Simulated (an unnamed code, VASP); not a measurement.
**One calculation of AlGaSbN, two programs**

```
Al Ga Sb N
1.0
     3.19789    0.00000    0.00000
     0.00000    4.08369    0.00000
     0.00000    0.00000    5.84530
Al Ga Sb N
1 1 1 1
Cartesian
  1.5989 2.0418 2.4144
  0.0000 0.0000 0.7342
  1.5989 0.0000 4.1900
  0.0000 2.0418 1.4293
```

Alike in both runs: task electric field gradients; functional PBE; k mesh 12 × 12 × 8; occupations fermi-dirac, width 0.15 eV; no spin polarisation.

```csv
,VASP,unnamed code
version,VASP 6.6.1,unnamed code
potentials or method,"VASP PAW PBE potentials, release 64 (Al, Ga_d, Sb, N)","scalar-relativistic, plane waves, PAW"
plane-wave cutoff (eV),520,420
valence electrons in the cell,26,36
```

The unnamed code gave:

| Property | Result |
| --- | --- |
| gap on the k mesh at the Fermi level (eV) | none |
| pressure (GPa) | 0.0 |
| traceless stress, the component that is largest in VASP (GPa) | 0.00 |
| rms of the force components (eV/Å) | 0.000 |
| size of Vzz on the site where it differs most (V/Å²) | 312.4 |

Q: What did VASP give for the same quantities?

A: gap on the k mesh at the Fermi level (eV): none; pressure (GPa): 0.1; traceless stress, the component that is largest in VASP (GPa): 0.12; rms of the force components (eV/Å): 0.010; size of Vzz on the site where it differs most (V/Å²): 297.2.

Atom by atom the forces differ by 0.010 eV/Å (rms over components). A gap of «none» marks a metal or a gap that the smearing closes. VASP's potentials hold 26 valence electrons a cell and the unnamed code's 36, so a difference there can come from the potentials and not from the codes.

Spin-orbit coupling is off throughout.

Cost of the runs:

|  | VASP | unnamed code |
| --- | --- | --- |
| wall time | not given | 23 s |
| run on | 1 core | 2 threads |
| processor | virtual AMD Turin | Intel Xeon Platinum 8259CL (Skylake/Cascade Lake) |
| launch command | `mpirun -np 1 vasp_std > vasp.out` | `dft run input.yaml --threads 2 --pin off --max-ram 7168MiB --backend cpu --events-out ev --progress --plain --runs-dir out` |

Each time is that of a single run on a host shared with other jobs, which can slow it. A time includes anything else that the run computed. The unnamed code was a development build.
